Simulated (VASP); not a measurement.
# Al3B2N: relaxation of cell and atoms with PBE

Al3B2N:

```
Al B N
1.0
     3.83886    0.00000    0.00000
    -1.91943    3.32455    0.00000
     0.00000    0.00000    6.31037
Al B N
3 2 1
Cartesian
  0.0000 2.2164 0.0000
  1.9194 1.1082 0.0000
  0.0000 0.0000 0.0000
  0.0000 0.0000 1.8719
  0.0000 0.0000 4.4385
  0.0000 0.0000 3.1552
```

The cell was generated, and may not be a known phase.

* Program: VASP 6.6.1
* Task: relaxation of cell and atoms
* Functional: PBE
* Potentials or basis: VASP PAW PBE potentials, release 64 (Al, B_h, N_h)
* Cutoff: 1330 eV
* k mesh: 6 × 6 × 4
* Occupations: gaussian, width 0.1 eV
* Spin: no spin polarisation
* Dipole correction: no
* Further INCAR settings: ALGO = Normal; EDIFF = 1e-07; IBRION = 2; EDIFFG = -0.04; NSW = 90; ISIF = 3

```yaml
Relaxed_volume: 21.88 Å³/atom
Relaxed_cell: a = 4.753 Å, b = 4.753 Å, c = 6.712 Å, α = 90.00°, β = 90.00°, γ = 120.00°
Space_group_after_relaxing_to_0.1_Å: P6/mmm (No. 191)
Energy_gained_by_relaxing: 1035.0 meV/atom
Ionic_steps: 14
Pressure_after_relaxing: 0.0 GPa
Largest_force_after_relaxing: 0.003 eV/Å
Band_gap_on_the_k_mesh: zero (bands 10 and 11 overlap by 1.24 eV)
```

Forces on the atoms (eV/Å):
```
Al   0.000  0.000  0.000
Al   0.000  0.000  0.000
Al   0.000  0.000  0.000
B    0.000  0.000  0.003
B    0.000  0.000 -0.003
N    0.000  0.000  0.000
```

The path:
```tsv
step	energy change (eV)	largest force (eV/Å)	pressure (GPa)	volume (Å³)
1	0.0000	0.6497	55.81	80.54
2	-5.3040	3.8154	-8.67	147.79
3	-5.7937	3.1201	-1.41	123.78
4	-5.7979	3.2161	-2.65	126.59
5	-4.0357	15.8471	13.58	129.04
6	-6.1615	0.3757	0.59	127.57
7	-6.1623	0.5242	0.73	127.59
8	-6.1623	0.6288	0.82	127.61
9	-6.2022	0.1485	0.34	129.44
10	-6.2088	0.1818	0.11	130.56
11	-6.2088	0.1636	0.12	130.50
12	-6.2078	0.2992	0.39	131.04
13	-6.2094	0.0072	0.22	130.71
14	-6.2097	0.0032	-0.03	131.30
```

Final structure:
```yaml
crystal:
  lattice:
    - [4.75271, 0.00000, 0.00000]
    - [-2.37636, 4.11597, 0.00000]
    - [0.00000, 0.00000, 6.71183]
  atoms:
    - { symbol: Al, position: [0.33333, 0.66667, 0.00000] }
    - { symbol: Al, position: [0.66667, 0.33333, 0.00000] }
    - { symbol: Al, position: [0.00000, 0.00000, 0.00000] }
    - { symbol: B, position: [0.00000, 0.00000, 0.30374] }
    - { symbol: B, position: [0.00000, 0.00000, 0.69626] }
    - { symbol: N, position: [0.00000, 0.00000, 0.50000] }
```

Levels at points of the mesh, in eV from the Fermi level:
| k point | band 7 | band 8 | band 9 | band 10 | band 11 | band 12 | band 13 | band 14 |
| --- | --- | --- | --- | --- | --- | --- | --- | --- |
| (0.00, 0.00, 0.00) | -2.94 | -0.92 | -0.92 | -0.76 | -0.76 | 0.95 | 1.07 | 1.07 |
| (0.50, 0.00, 0.00) | -4.16 | -3.00 | -2.59 | -1.34 | 0.66 | 0.98 | 2.47 | 4.23 |
| (0.00, 0.00, 0.50) | -2.70 | -1.58 | -1.58 | -0.75 | -0.75 | 0.97 | 1.24 | 2.82 |
| (0.50, 0.00, 0.50) | -4.28 | -3.15 | -2.91 | -0.05 | 1.34 | 1.69 | 2.23 | 2.38 |

It took 11 min on 1 thread of Intel(R) Xeon(R) 6975P-C (Granite Rapids), on a shared host, peak memory 0.54 GiB.

Caveat: the volume moved by over 15 % at a fixed basis, so the end points are rough.
